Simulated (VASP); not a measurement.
**Cs: single point with r2SCAN**

The system is Cs.

```
Cs
1.0
    -3.13489    3.13489    3.13489
     3.13489   -3.13489    3.13489
     3.13489    3.13489   -3.13489
Cs
1
Direct
  0.00000 0.00000 0.00000
```

```json
{
  "Program": "VASP 6.6.1",
  "Task": "single point",
  "Functional": "r2SCAN",
  "Potentials or basis": "VASP PAW PBE potentials, release 64 (Cs_sv)",
  "Cutoff": "520 eV",
  "k mesh": "7 × 7 × 7",
  "Occupations": "gaussian, width 0.6 eV",
  "Spin": "no spin polarisation",
  "Dipole correction": "no",
  "Further INCAR settings": "ALGO = Normal; EDIFF = 1e-07; NBANDS = 10"
}
```

```yaml
Pressure: 0.0 GPa
Band_gap_on_the_k_mesh: zero (an odd number of electrons rules out a gap without spin polarisation)
```

Levels at points of the mesh, in eV from the Fermi level:
| k point | band 2 | band 3 | band 4 | band 5 | band 6 | band 7 |
| --- | --- | --- | --- | --- | --- | --- |
| (0.00, 0.00, 0.00) | -11.16 | -11.16 | -11.16 | -1.65 | 2.83 | 2.83 |

Run time: 110 s on 1 thread of AMD EPYC 7R13 Processor (Zen 3) (shared host), peak memory 0.23 GiB.

Caveat: so wide a smearing shifts energies and pressures; the PAW data sets were made with another functional, which shifts forces and pressure a little; spin-orbit coupling is left out, which moves the levels of the heavy elements.
